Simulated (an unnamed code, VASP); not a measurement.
# Two plane-wave programs on NbAs

```
Nb As
1.0
    -1.76232    1.76232    6.00190
     1.76232   -1.76232    6.00190
     1.76232    1.76232   -6.00190
Nb As
2 2
Direct
  0.99924 0.99924 0.00000
  0.74924 0.24924 0.50000
  0.41676 0.41676 0.00000
  0.16676 0.66676 0.50000
```

Alike in both runs: functional r2SCAN; k mesh 11 × 11 × 11; occupations fermi-dirac, width 0.1 eV; no spin polarisation.

The unnamed code relaxed the structure, and its values are those at the end. VASP's run is a single point on that final structure, the one shown.

|  | VASP | unnamed code |
| --- | --- | --- |
| version | VASP 6.6.1 | unnamed code |
| potentials or method | VASP PAW PBE potentials, release 64 (Nb_sv, As) | PAW plane waves |
| plane-wave cutoff (eV) | 520 | 500 |
| valence electrons in the cell | 36 | 56 |

```csv
,VASP,unnamed code,unnamed code less VASP
pressure (GPa),-8.9,-8.9,+0.03
```

VASP's potentials were made for PBE, not for r2SCAN. VASP's potentials hold 36 valence electrons a cell and the unnamed code's 56, so a difference there can come from the potentials and not from the codes. The unnamed code's warnings: stress scf threshold loose.

Cost of the runs:

- unnamed code: 106 s of wall time on 2 threads of an Intel Xeon Platinum 8488C (Sapphire Rapids), started by `dft run input.yaml --threads 2 --pin off --max-ram 5632MiB --backend cpu --events-out ev --progress --plain --runs-dir out`.

Each time is that of a single run on a host shared with other jobs, which can slow it. The unnamed code's time covers its whole relaxation, of 3 steps. The unnamed code was a development build.
